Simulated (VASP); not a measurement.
# Cr (P6/mmm) in VASP: a series of runs

Runs on Cr. Level: PBE. Tasks: single point.

Program: VASP 6.6.1. These are calculated values, not measurements. Logs are shortened: lines on timing, memory, paths and dates and some standing lists are left out, and cuts for length are marked.

### 1 The cell of the first run

It takes space group P6/mmm (No. 191, hexagonal). The conventional cell has a = 2.458 Å, b = 2.458 Å, c = 2.368 Å, α = 90.00°, β = 90.00°, γ = 120.00°. Cr (site symmetry 6/mmm) has 8 Cr at 2.37 to 2.46 Å within 3.1 Å.

### 2 Single point, PBE, collinear spin, ferromagnetic start (Mo replaced by Cr, lengths x 0.942, strained)

Contents of INCAR:

```
SYSTEM = Cr
PREC = Accurate ; ENCUT = 500
EDIFF = 1E-6 ; ISMEAR = 0
SIGMA = 0.1 ; LREAL = .FALSE.
LASPH = .TRUE. ; NELM = 200
ALGO = Normal ; ISIF = 2
LWAVE = .FALSE. ; LCHARG = .TRUE.
ISPIN = 2 ; MAGMOM = 3
LORBIT = 11 ; LMAXMIX = 4
GGA = PE ; LELF = .TRUE.
LVHAR = .TRUE. ; NBANDS = 16
GGA_COMPAT = .FALSE.
```

Contents of KPOINTS:

```
Automatic mesh
0
G
  9 9 8
  0 0 0
```

Contents of POSCAR:

```
Cr
1.0
    2.4576011921      0.0000000000      0.0000000000
   -1.2288005960      2.1283450647      0.0000000000
    0.0000000000      0.0000000000      2.3677673213
Cr
1
Direct
    0.0000000000      0.0000000000      0.5000000000
```

Potentials or basis: VASP PAW PBE potentials, release 64 (Cr_pv).

Started as:

```bash
$ cat potpaw_PBE.64/Cr_pv/POTCAR > POTCAR
$ mpirun -np 1 vasp_std > vasp.out
```

OUTCAR:

```text
SYSTEM = Cr
   PREC = Accurate
   ENCUT = 500
   EDIFF = 1E-6
   ISMEAR = 0
   LREAL = .FALSE.
   LASPH = .TRUE.
   NELM = 200
   ISIF = 2
   ISPIN = 2
   LORBIT = 11
   GGA = PE

 ion  position               nearest neighbor table
   1  0.000  0.000  0.500-

  LATTYP: Found a hexagonal cell.
 ALAT       =     2.4576011921
 C/A-ratio  =     0.9634465221

  Lattice vectors:

 A1 = (   2.4576011921,   0.0000000000,   0.0000000000)
 A2 = (  -1.2288005960,   2.1283450647,   0.0000000000)
 A3 = (   0.0000000000,   0.0000000000,   2.3677673213)

Analysis of symmetry for initial positions (statically):
=====================================================================
 Subroutine PRICEL returns:
 Original cell was already a primitive cell.

 Routine SETGRP: Setting up the symmetry group for a
 hexagonal supercell.

 Subroutine GETGRP returns: Found 24 space group operations
 (whereof 24 operations were pure point group operations)
 out of a pool of 24 trial point group operations.

The static configuration has the point symmetry D_6h.

Analysis of symmetry for dynamics (positions and initial velocities):
=====================================================================
 Subroutine PRICEL returns:
 Original cell was already a primitive cell.

 Routine SETGRP: Setting up the symmetry group for a
 hexagonal supercell.

 Subroutine GETGRP returns: Found 24 space group operations
 (whereof 24 operations were pure point group operations)
 out of a pool of 24 trial point group operations.

The dynamic configuration has the point symmetry D_6h.

Analysis of structural, dynamic, and magnetic symmetry:
=====================================================================
 Subroutine PRICEL returns:
 Original cell was already a primitive cell.

 Routine SETGRP: Setting up the symmetry group for a
 hexagonal supercell.

 Subroutine GETGRP returns: Found 24 space group operations
 (whereof 24 operations were pure point group operations)
 out of a pool of 24 trial point group operations.

The overall configuration has the point symmetry D_6h.

 Subroutine INISYM returns: Found 24 space group operations
 (whereof 24 operations are pure point group operations),
 and found     1 'primitive' translations

----------------------------------------------------------------------------------------

                                     Primitive cell

  volume of cell :      12.3849

  direct lattice vectors                    reciprocal lattice vectors
     2.457601192  0.000000000  0.000000000     0.406900844  0.234924312  0.000000000
    -1.228800596  2.128345065  0.000000000     0.000000000  0.469848624  0.000000000
[... 97 lines left out ...]
   EFERMI =   0.00;   METHOD = LEGACY
   ISMEAR =     0;   SIGMA  =   0.10  broadening in eV -4-tet -1-fermi 0-gaus
   EFERMI_NEDOS =   21; number of points for ismear=-14 and -15
   IALGO  =     38    algorithm
   IMIX   =      4    mixing-type and parameters
     AMIX     =   0.40;   BMIX     =  1.00
     AMIX_MAG =   1.60;   BMIX_MAG =  1.00
  volume/ion in A,a.u.               =      12.38        83.58
  Fermi-wavevector in a.u.,A,eV,Ry     =   1.619960  3.061281 35.705388  2.624272
  Thomas-Fermi vector in A             =   2.713977
   LORBIT       =     11    0 simple, 1 ext, 2 COOP (PROOUT), +10 PAW based schemes
   GGA     = PE    functional components
   LHFCALC =     F    Hartree Fock is set to
   AEXX    =    0.0000 exact exchange contribution
   IVDW    =     0    specifies the selected vdW correction
   LEPSILON=     F    determine dielectric tensor
   LRPA    =     F    only Hartree local field effects (RPA)
 spin polarized calculation
 Gauss-broadening in eV      SIGMA  =   0.10
  energy-cutoff  :      500.00
  volume of cell :       12.38
 maximum number of plane-waves:       332
 NGX is ok and might be reduce to    18
   NGX =  9   NGY =  9   NGZ =  9

 number of electron      12.0000002 magnetization       0.1353860

 number of electron      12.0000002 magnetization      -0.0023252

 Free energy of the ion-electron system (eV)
  ---------------------------------------------------
  ext. energy  EPLUGINS =         0.00000000
  ---------------------------------------------------
  free energy    TOTEN  =        -8.71255679 eV

  energy without entropy =       -8.70494439  energy(sigma->0) =       -8.70875059

 E-fermi :  10.0640     XC(G=0): -13.1843

 val. band max:       10.0580772273   @ k =   0.4444   0.1111   0.2500
 cond. band min:      10.0793041554   @ k =   0.4444   0.0000   0.2500
 fundamental gap:      0.0212269281
 Fermi energy:        10.0639579220

 spin component 1

 k-point     1 :       0.0000    0.0000    0.0000
  band No.  band energies     occupation
      1     -32.5430      1.00000
      2     -32.3957      1.00000
      3     -32.3957      1.00000
      4       2.5410      1.00000
      5       6.9088      1.00000
      6       9.5737      1.00000
[... 435 lines left out ...]
      5       8.0971      1.00000
      6       8.6949      1.00000
[... 8 lines left out ...]
     15      40.8186      0.00000
     16      43.3616      0.00000

 [... further k-points ...]

 spin component 2

 k-point     1 :       0.0000    0.0000    0.0000
  band No.  band energies     occupation
      1     -32.5461      1.00000
      2     -32.3974      1.00000
      3     -32.3974      1.00000
      4       2.5404      1.00000
      5       6.9053      1.00000
      6       9.5724      1.00000
[... 435 lines left out ...]
      5       8.0963      1.00000
      6       8.6909      1.00000
[... 8 lines left out ...]
     15      40.8171      0.00000
     16      43.3610      0.00000

 [... further k-points ...]
[... 5 lines left out ...]
  --------------------------------------------------------------------------------------
  -------------------------------------------------------------------------------------
  Total        0.4639930      0.4639930     -0.9092358      0.0000000      0.0000000      0.0000000
  in kB       60.0246411     60.0246411   -117.6236504      0.0000000      0.0000000      0.0000000
  external PRESSURE =       0.8085439 kB  Pullay stress =       0.0000000 kB

 VOLUME and BASIS-vectors are now :
 -----------------------------------------------------------------------------
  energy-cutoff  :      500.00
  volume of cell :       12.38
      direct lattice vectors                 reciprocal lattice vectors
     2.457601192  0.000000000  0.000000000     0.406900844  0.234924312  0.000000000
    -1.228800596  2.128345065  0.000000000     0.000000000  0.469848624  0.000000000
     0.000000000  0.000000000  2.367767321     0.000000000  0.000000000  0.422338796

 POSITION                                       TOTAL-FORCE (eV/Angst)
 -----------------------------------------------------------------------------------
      0.00000      0.00000      1.18388        -0.000000      0.000000      0.000000
 -----------------------------------------------------------------------------------
    total drift:                                0.000000      0.000000      0.000000

  FREE ENERGIE OF THE ION-ELECTRON SYSTEM (eV)
  ---------------------------------------------------
  free  energy   TOTEN  =        -8.7125567917 eV

  energy  without entropy=       -8.7049443928  energy(sigma->0) =       -8.70875059

 total charge

# of ion       s       p       d       tot
------------------------------------------
    1        0.435   6.328   4.293  11.056

 magnetization (x)

# of ion       s       p       d       tot
------------------------------------------
    1       -0.000  -0.000  -0.002  -0.002
```

Run time: 31 s. Hardware: 1 thread of Intel Xeon 8259CL, shared host; peak memory 0.13 GiB.

What came out:

```
Free energy                                           : -8.7126 eV
Pressure                                              : 0.1 GPa
Band gap on the k mesh                                : zero (filled and empty bands overlap)
Net moment                                            : 0.00 μB per cell
Valence electrons inside the program's atomic spheres : Cr 11.06
```

Stress tensor (GPa, compression positive):
```
  6.00   0.00   0.00
  0.00   6.00   0.00
  0.00   0.00 -11.76
```

Caveat: the cell differs from its parent crystal (Mo replaced by Cr, lengths x 0.942, strained); the starting moments collapsed, and a magnetic state may lie lower.

### 3 Single point, PBE (Mo replaced by Cr, lengths x 0.942, strained)

Contents of INCAR:

```
SYSTEM = Cr
ALGO = Normal ; EDIFF = 1E-6
ENCUT = 500 ; GGA = PE
GGA_COMPAT = .FALSE. ; ISIF = 2
ISMEAR = 0 ; LASPH = .TRUE.
LCHARG = .TRUE. ; LELF = .TRUE.
LREAL = .FALSE. ; LVHAR = .TRUE.
LWAVE = .FALSE. ; NBANDS = 12
NELM = 120 ; PREC = Accurate
SIGMA = 0.1
```

Contents of KPOINTS:

```
k-points
0
G
  21 21 18
  0 0 0
```

POSCAR is that of step 2.

Potentials or basis: VASP PAW PBE potentials, release 64 (Cr_pv).

Started as:

```bash
$ cat potpaw_PBE.64/Cr_pv/POTCAR > POTCAR
$ mpirun -np 1 vasp_std > vasp.out
```

Run time: 69 s. Hardware: 1 thread of Intel Xeon 8259CL, shared host; peak memory 0.17 GiB.

The run converged. Its results:

```
Free energy            : -8.7274 eV
Pressure               : -0.5 GPa
Band gap on the k mesh : zero (band 6 reaches 10.66 eV, above the bottom of band 7 at 9.57 eV)
```

Stress tensor (GPa, compression positive):
```
  7.35   0.00   0.00
  0.00   7.35   0.00
  0.00   0.00 -16.28
```

Levels at points of the mesh, in eV from the Fermi level:
```csv
k point,band 3,band 4,band 5,band 6,band 7,band 8,band 9,band 10
"(0.00, 0.00, 0.00)",-42.56,-7.62,-3.26,-0.59,-0.59,2.36,2.36,7.41
"(0.00, 0.00, 0.50)",-42.48,-3.53,-1.12,-0.12,-0.12,0.71,0.71,7.08
```

Caveat: the cell differs from its parent crystal (Mo replaced by Cr, lengths x 0.942, strained); the run has no spin polarisation.
